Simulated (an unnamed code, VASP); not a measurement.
**Two plane-wave programs on Ge**

```
Ge
1.0
    -2.57449    2.57449    1.43934
     2.57449   -2.57449    1.43934
     2.57449    2.57449   -1.43934
Ge
2
Direct
  0.25000 0.75000 0.50000
  0.50000 0.50000 0.00000
```

Change from the starting cell: strain +0.000 along x and y, +0.030 along z, atoms carried along.

Alike in both runs: task single point; functional r2SCAN; k mesh 20 × 20 × 20; occupations gaussian, width 0.15 eV; no spin polarisation.

|  | VASP | unnamed code |
| --- | --- | --- |
| version | VASP 6.6.1 | unnamed code |
| potentials or method | VASP PAW PBE potentials, release 64 (Ge_d) | scalar-relativistic, plane waves, PAW |
| plane-wave cutoff (eV) | 520 | 500 |
| valence electrons in the cell | 28 | 28 |

```tsv
	VASP	unnamed code	unnamed code less VASP
gap on the k mesh at the Fermi level (eV)	none	none	-
pressure (GPa)	-1.8	-1.6	+0.20
traceless stress, the component that is largest in VASP (GPa)	-0.13	-0.14	-0.011
```

VASP's potentials were made for PBE, not for r2SCAN. A gap of «none» marks a metal or a gap that the smearing closes. The functional is the same, so the differences come from potentials, cutoffs and numerics.

How long it took:

- unnamed code: 50 s of wall time on 1 thread of an Arm Neoverse V1, started by `dft run input.yaml --threads 1 --pin off --max-ram 2560MiB --backend cpu --events-out ev --progress --plain --runs-dir out`.

Each time is that of a single run on a shared host, so it is rough. A run may also have computed things that aren't shown. The unnamed code was a development build.
